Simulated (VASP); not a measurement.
# Si (I4_1/amd) in VASP: notebook

Runs on Si. Level: r2SCAN. Tasks: relaxation of shape and atoms at fixed volume.

All numbers are computed with VASP 6.6.1; they aren't measurements. Logs are shortened: lines on timing, memory, paths and dates and some standing lists are left out, and cuts for length are marked.

### Step 1. The cell of the first run

The structure is tetragonal, space group I4_1/amd (No. 141). Conventional cell: a = 4.337 Å, b = 4.337 Å, c = 2.334 Å, α = 90.00°, β = 90.00°, γ = 90.00°. Si (site symmetry -4m2) has 10 Si at 2.25 to 2.79 Å within 3.0 Å.

### Step 2. Relaxation of shape and atoms at fixed volume, r2SCAN (10.98 Å³/atom)

POSCAR

```
Si
1.0
   -2.1686615539      2.1686615539      1.1671081334
    2.1686615539     -2.1686615539      1.1671081334
    2.1686615539      2.1686615539     -1.1671081334
Si
2
Direct
    0.2500000000      0.7500000000      0.5000000000
    0.5000000000      0.5000000000      0.0000000000
```

INCAR.step1

```
  PREC = Accurate
  ENCUT = 600
  ISMEAR = 0
  SIGMA = 0.05
  LREAL = F
  LASPH = T
  NELM = 80
  GGA = PE
  ALGO = Normal
  EDIFF = 1E-4
  LWAVE = T
  LCHARG = F
```

INCAR.step2

```
  PREC = Accurate
  ENCUT = 600
  EDIFF = 1E-6
  ISMEAR = 0
  SIGMA = 0.05
  LREAL = F
  LASPH = T
  NELM = 80
  ALGO = Normal
  ISIF = 4
  LWAVE = F
  LCHARG = F
  METAGGA = R2SCAN
  LMIXTAU = T
  IBRION = 2
  NSW = 60
  EDIFFG = -0.01
  ISTART = 1
```

KPOINTS

```
Automatic mesh
0
Gamma
  22 22 22
```

Potentials or basis: VASP PAW PBE potentials, release 64 (Si).

The run is started by

```bash
> cat potpaw_PBE.64/Si/POTCAR > POTCAR
> cp INCAR.step1 INCAR
> mpirun -np 1 vasp_std > vasp.out
> cp INCAR.step2 INCAR
> mpirun -np 1 vasp_std > vasp.out
```

OUTCAR:

```text
PREC = Accurate
   ENCUT = 600
   EDIFF = 1E-6
   ISMEAR = 0
   LREAL = F
   LASPH = T
   NELM = 80
   ISIF = 4
   METAGGA = R2SCAN
   IBRION = 2
   NSW = 60
   EDIFFG = -0.01
   ISTART = 1

 ion  position               nearest neighbor table
   1  0.250  0.750  0.500-   2 2.25   2 2.25   2 2.25   2 2.25   2 2.79   2 2.79   2 2.79   2 2.79

   2  0.500  0.500  0.000-   1 2.25   1 2.25   1 2.25   1 2.25   1 2.79   1 2.79   1 2.79   1 2.79

  LATTYP: Found a body centered tetragonal cell.
 ALAT       =     4.3373231078
 C/A-ratio  =     0.5381697902

  Lattice vectors:

 A1 = (  -2.1686615539,   2.1686615539,   1.1671081334)
 A2 = (   2.1686615539,  -2.1686615539,   1.1671081334)
 A3 = (   2.1686615539,   2.1686615539,  -1.1671081334)

Analysis of symmetry for initial positions (statically):
=====================================================================
 Subroutine PRICEL returns:
 Original cell was already a primitive cell.

 Routine SETGRP: Setting up the symmetry group for a
 body centered tetragonal supercell.

 Subroutine GETGRP returns: Found 16 space group operations
 (whereof  8 operations were pure point group operations)
 out of a pool of 16 trial point group operations.

The static configuration has the point symmetry D_2d.
 The point group associated with its full space group is D_4h.

Analysis of symmetry for dynamics (positions and initial velocities):
=====================================================================
 Subroutine PRICEL returns:
 Original cell was already a primitive cell.

 Routine SETGRP: Setting up the symmetry group for a
 body centered tetragonal supercell.

 Subroutine GETGRP returns: Found 16 space group operations
 (whereof  8 operations were pure point group operations)
 out of a pool of 16 trial point group operations.

The dynamic configuration has the point symmetry D_2d.
 The point group associated with its full space group is D_4h.

 Subroutine INISYM returns: Found 16 space group operations
 (whereof  8 operations are pure point group operations),
 and found     1 'primitive' translations

----------------------------------------------------------------------------------------

                                     Primitive cell

  volume of cell :      21.9561

  direct lattice vectors                    reciprocal lattice vectors
[... 96 lines left out ...]
   TEBEG  =    0.0;   TEEND  =   0.0 temperature during run
   PSTRESS=    0.0 pullay stress
   NELECT =       8.0000    total number of electrons
   NUPDOWN=      -1.0000    fix difference up-down
   EMIN   =  10.00;   EMAX   =-10.00  energy-range for DOS
   EFERMI =   0.00;   METHOD = LEGACY
   ISMEAR =     0;   SIGMA  =   0.05  broadening in eV -4-tet -1-fermi 0-gaus
   EFERMI_NEDOS =   21; number of points for ismear=-14 and -15
   IALGO  =     38    algorithm
   IMIX   =      4    mixing-type and parameters
     AMIX     =   0.40;   BMIX     =  1.00
     AMIX_MAG =   1.60;   BMIX_MAG =  1.00
  volume/ion in A,a.u.               =      10.98        74.08
  Fermi-wavevector in a.u.,A,eV,Ry     =   1.169284  2.209626 18.602221  1.367225
  Thomas-Fermi vector in A             =   2.305759
   LORBIT       =      0    0 simple, 1 ext, 2 COOP (PROOUT), +10 PAW based schemes
   METAGGA = R2SCAN    functional components
   LHFCALC =     F    Hartree Fock is set to
   AEXX    =    0.0000 exact exchange contribution
   IVDW    =     0    specifies the selected vdW correction
   LEPSILON=     F    determine dielectric tensor
   LRPA    =     F    only Hartree local field effects (RPA)
 conjugate gradient relaxation of ions
 non-spin polarized calculation
 Gauss-broadening in eV      SIGMA  =   0.05
  energy-cutoff  :      600.00
  volume of cell :       21.96
 maximum number of plane-waves:       755
   NGX = 13   NGY = 13   NGZ = 13

--------------------------------------- Ionic step        1  -------------------------------------------

 number of electron       8.0000000 magnetization

 Free energy of the ion-electron system (eV)
  ---------------------------------------------------
  ext. energy  EPLUGINS =         0.00000000
  ---------------------------------------------------
  free energy    TOTEN  =       -15.22847946 eV

  energy without entropy =      -15.22766819  energy(sigma->0) =      -15.22807382

------------------------ aborting loop because EDIFF is reached ----------------------------------------

  FORCE on cell =-STRESS in cart. coord.  units (eV):
  Direction    XX          YY          ZZ          XY          YZ          ZX
  --------------------------------------------------------------------------------------
  -------------------------------------------------------------------------------------
  Total       10.0703523     10.0703523      9.7036557      0.0000000      0.0000000      0.0000000
  in kB      734.8532139    734.8532139    708.0946540      0.0000000      0.0000000      0.0000000
  external PRESSURE =     725.9336939 kB  Pullay stress =       0.0000000 kB
[... 59 lines left out ...]
--------------------------------------- Ionic step        3  -------------------------------------------

 number of electron       8.0000000 magnetization

 Free energy of the ion-electron system (eV)
  ---------------------------------------------------
  ext. energy  EPLUGINS =         0.00000000
  ---------------------------------------------------
  free energy    TOTEN  =       -15.22906696 eV

  energy without entropy =      -15.22826305  energy(sigma->0) =      -15.22866501

 E-fermi :  13.9300     XC(G=0): -13.0408

 val. band max:       13.9243190800   @ k =   0.1364   0.1364   0.0000
 cond. band min:      13.9304017904   @ k =  -0.4091   0.4545   0.0455
 fundamental gap:      0.0060827104
 Fermi energy:        13.9299672380

 k-point     1 :       0.0000    0.0000    0.0000
  band No.  band energies     occupation
      1      -3.9993      2.00000
      2      10.1835      2.00000
      3      10.1835      2.00000
      4      12.5922      2.00000
      5      13.7820      1.99997
      6      22.6001      0.00000
      7      25.3863      0.00000
      8      26.2833      0.00000
[... 243 lines left out ...]
 k-point    24 :      -0.4545    0.0455   -0.0000
  band No.  band energies     occupation
      1       2.3038      2.00000
      2       7.8545      2.00000
      3       9.7547      2.00000
      4      10.9807      2.00000
      5      14.1356      0.00000
      6      15.5332      0.00000
      7      19.4165      0.00000
      8      21.7353      0.00000

 [... further k-points ...]
[... 5 lines left out ...]
  --------------------------------------------------------------------------------------
  -------------------------------------------------------------------------------------
  Total        9.9371373      9.9371373      9.9314737      0.0000000      0.0000000      0.0000000
  in kB      725.1322598    725.1322598    724.7189752      0.0000000      0.0000000      0.0000000
  external PRESSURE =     724.9944983 kB  Pullay stress =       0.0000000 kB
[... 17 lines left out ...]
  FREE ENERGIE OF THE ION-ELECTRON SYSTEM (eV)
  ---------------------------------------------------
  free  energy   TOTEN  =       -15.2290669581 eV

  energy  without entropy=      -15.2282630531  energy(sigma->0) =      -15.22866501

 reached required accuracy - stopping structural energy minimisation
```

OSZICAR.step1:

```text
N       E                     dE             d eps       ncg     rms          rms(c)
DAV:   1     0.839156078577E+01    0.83916E+01   -0.41020E+03 13384   0.975E+02
DAV:   2    -0.863209560923E+01   -0.17024E+02   -0.16415E+02 18928   0.890E+01
DAV:   3    -0.881348673883E+01   -0.18139E+00   -0.17788E+00 18536   0.108E+01
DAV:   4    -0.881396604189E+01   -0.47930E-03   -0.47881E-03 21472   0.480E-01
DAV:   5    -0.881396634034E+01   -0.29845E-06   -0.29823E-06 19152   0.747E-03    0.711E+00
DAV:   6    -0.877924314940E+01    0.34723E-01   -0.22892E-03 19696   0.439E-01    0.420E+00
DAV:   7    -0.875833381898E+01    0.20909E-01   -0.51434E-03 19456   0.710E-01    0.236E-01
DAV:   8    -0.875829097189E+01    0.42847E-04   -0.20054E-04 16704   0.111E-01
   1 F= -.87582910E+01 E0= -.87579008E+01  d E =-.780288E-03
```

Wall time 27 min (1 thread of Oxide Virtual Turin-like, shared host); peak memory 0.25 GiB.

What came out:

| Property | Result |
| --- | --- |
| Free energy | -15.2291 eV |
| Energy gained by relaxing | 0.3 meV/atom |
| Ionic steps | 3 |
| Pressure after relaxing | 72.5 GPa |
| Band gap on the k mesh | zero (bands 4 and 5 overlap by 8.98 eV) |

The path:
| step | energy change (eV) | largest force (eV/Å) | pressure (GPa) | volume (Å³) |
| --- | --- | --- | --- | --- |
| 1 | 0.0000 | 0.0000 | 72.59 | 21.96 |
| 2 | -0.0001 | 0.0000 | 72.42 | 21.96 |
| 3 | -0.0006 | 0.0000 | 72.50 | 21.96 |

Final structure:
```xyz
2
Lattice="-2.1719 2.1719 1.1636 2.1719 -2.1719 1.1636 2.1719 2.1719 -1.1636" Properties=species:S:1:pos:R:3 pbc="T T T"
Si    2.1719    0.0000    0.5818
Si    0.0000    0.0000    1.1636
```

Caveat: the PAW data sets were made with another functional, which shifts forces and pressure a little.

### Step 3. Relaxation of shape and atoms at fixed volume, r2SCAN (10.37 Å³/atom)

This run uses another cell than the first one, of 10.37 Å³/atom.

POSCAR

```
Si
1.0
   -2.1311735426      2.1311735426      1.1413883636
    2.1311735426     -2.1311735426      1.1413883636
    2.1311735426      2.1311735426     -1.1413883636
Si
2
Direct
    0.2500000000      0.7500000000      0.5000000000
    0.5000000000      0.5000000000      0.0000000000
```

INCAR.step1

```
SYSTEM = Si
  PREC = Accurate
  ENCUT = 600
  ISMEAR = 0
  SIGMA = 0.05
  LREAL = .FALSE.
  LASPH = .TRUE.
  NELM = 60
  GGA = PE
  ALGO = Normal
  EDIFF = 1E-4
  LWAVE = .TRUE.
  LCHARG = .FALSE.
```

INCAR.step2

```
SYSTEM = Si
  PREC = Accurate
  ENCUT = 600
  EDIFF = 1E-7
  ISMEAR = 0
  SIGMA = 0.05
  LREAL = .FALSE.
  LASPH = .TRUE.
  NELM = 60
  ALGO = Normal
  ISIF = 4
  LWAVE = .FALSE.
  LCHARG = .FALSE.
  METAGGA = R2SCAN
  LMIXTAU = .TRUE.
  IBRION = 2
  NSW = 60
  EDIFFG = -0.01
  ISTART = 1
```

KPOINTS

```
Automatic mesh
0
G
  22 22 22
  0 0 0
```

Potentials or basis: VASP PAW PBE potentials, release 64 (Si).

The run is started by

```bash
> cat potpaw_PBE.64/Si/POTCAR > POTCAR
> cp INCAR.step1 INCAR
> mpirun -np 1 vasp_std > vasp.out
> cp INCAR.step2 INCAR
> mpirun -np 1 vasp_std > vasp.out
```

Wall time 39 min (1 thread of Oxide Virtual Turin-like, shared host); peak memory 0.24 GiB.

It converged, with:

```yaml
Free_energy: -14.5953 eV
Energy_gained_by_relaxing: 0.0 meV/atom
Ionic_steps: 3
Pressure_after_relaxing: 95.0 GPa
Band_gap_on_the_k_mesh: zero (bands 4 and 5 overlap by 9.08 eV)
```

Final structure:
```
CELL_PARAMETERS angstrom
-2.13222 2.13222 1.14027
2.13222 -2.13222 1.14027
2.13222 2.13222 -1.14027
ATOMIC_POSITIONS crystal
Si 0.25000 0.75000 0.50000
Si 0.50000 0.50000 0.00000
```

Levels at points of the mesh, in eV from the Fermi level:
| k point | band 1 | band 2 | band 3 | band 4 | band 5 | band 6 | band 7 | band 8 |
| --- | --- | --- | --- | --- | --- | --- | --- | --- |
| (0.00, 0.00, 0.00) | -18.57 | -3.87 | -3.87 | -1.16 | -0.55 | 8.78 | 11.63 | 13.01 |
| (0.50, 0.00, 0.00) | -9.65 | -9.10 | -2.91 | -2.36 | -0.55 | -0.47 | 6.57 | 6.58 |
| (0.50, 0.50, 0.00) | -14.43 | -14.43 | -0.22 | -0.22 | 2.94 | 2.94 | 12.24 | 12.24 |
| (0.50, 0.50, 0.50) | -10.47 | -10.47 | -10.30 | -10.30 | 8.41 | 8.41 | 18.68 | 18.68 |

Caveat: the PAW data sets were made with another functional, which shifts forces and pressure a little.
